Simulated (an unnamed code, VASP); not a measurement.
# TiTe: VASP beside the unnamed code

```
CELL_PARAMETERS angstrom
3.67888 0.00000 0.00000
0.00000 3.67888 0.00000
0.00000 0.00000 3.67888
ATOMIC_POSITIONS crystal
Ti 0.00000 0.00000 0.00000
Te 0.50000 0.50000 0.50000
```

Change from the starting cell: volume scaled by 1.04.

Alike in both runs: task single point; functional PBE; k mesh 7 × 7 × 7; occupations fermi-dirac, width 0.05 eV; no spin polarisation.

```csv
,VASP,unnamed code
version,VASP 6.6.1,unnamed code
potentials or method,"VASP PAW PBE potentials, release 64 (Ti_sv, Te), cutoff 500 eV","all-electron LAPW, scalar-relativistic"
```

```csv
,VASP,unnamed code,unnamed code less VASP
gap on the k mesh at the Fermi level (eV),none,none,-
pressure (GPa),-12.4,-12.4,-0.03
```

A gap of «none» marks a metal or a gap that the smearing closes. The unnamed code ran all-electron here, and VASP with PAW potentials.

Neither program's run includes spin-orbit coupling.

Time and hardware:

- unnamed code: 11 s of wall time on 1 thread of an Arm Neoverse N1, started by `dft run input.yaml --threads 1 --pin off --max-ram 3072MiB --backend cpu --events-out ev --progress --plain --runs-dir out`.

Each time is that of a single run on a shared host, so it is rough. A run may also have computed things that aren't shown. The unnamed code was a development build.
